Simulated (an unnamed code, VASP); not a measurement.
# Be2C in VASP and in the unnamed code

```xyz
18
Lattice="4.3269 2.1635 -2.1635 2.1635 4.3269 2.1635 4.3269 -2.1635 2.1635" Properties=species:S:1:pos:R:3 pbc="T T T"
Be    5.4001    1.0317    1.1724
Be    7.5255    3.2720    1.1463
Be    5.4710    3.2775   -1.0932
Be    3.2621    3.2556    1.1292
Be    3.1719    1.1365   -1.0457
Be    5.3416    3.2209    3.2283
Be    5.3973   -1.0738    1.1053
Be    7.5800    1.1459    1.1509
Be    7.5841    5.4346    1.0518
Be    3.2919    0.9647    1.0585
Be    5.3825    3.3032    1.1679
Be    5.4236    1.1118    3.2956
C     4.4099    0.0763    0.0327
C     6.5161    2.0883    0.0027
C     0.0263    0.0255    0.0023
C     2.1561    2.1724    0.0562
C     8.6400    2.2061    2.1924
C     4.3761    2.1650    2.2092
```

Alike in both runs: task single point; functional PBE; k mesh 6 × 6 × 6; occupations fermi-dirac, width 0.0388 eV; no spin polarisation.

```csv
,VASP,unnamed code
version,VASP 6.6.1,unnamed code
potentials or method,"VASP PAW PBE potentials, release 64 (Be, C), cutoff 600 eV","scalar-relativistic, plane waves, PAW"
valence electrons in the cell,48,48
```

```csv
,VASP,unnamed code,unnamed code less VASP
gap on the k mesh at the Fermi level (eV),1.04,1.05,+0.012
least direct gap on the mesh (eV),1.77,1.78,+0.012
pressure (GPa),2.2,1.9,-0.25
"traceless stress, the component that is largest in VASP (GPa)",-0.32,-0.33,-0.003
rms of the force components (eV/Å),0.650,0.647,-0.0027
```

Atom by atom the forces differ by 0.004 eV/Å (rms over components).

Run times:

|  | VASP | unnamed code |
| --- | --- | --- |
| wall time | not given | 10 s |
| run on | 1 core | 4 threads |
| processor | Intel Xeon Platinum 8259CL (Skylake/Cascade Lake) | not recorded |
| launch command | `mpirun -np 1 vasp_std > vasp.out` | `dft run input.yaml --threads 4 --pin off --max-ram 5120MiB --backend cpu --events-out ev --progress --plain --runs-dir out` |

Each time is that of a single run on a host shared with other jobs, which can slow it. A time includes anything else that the run computed. The unnamed code was a development build. These times show the scale of the cost.
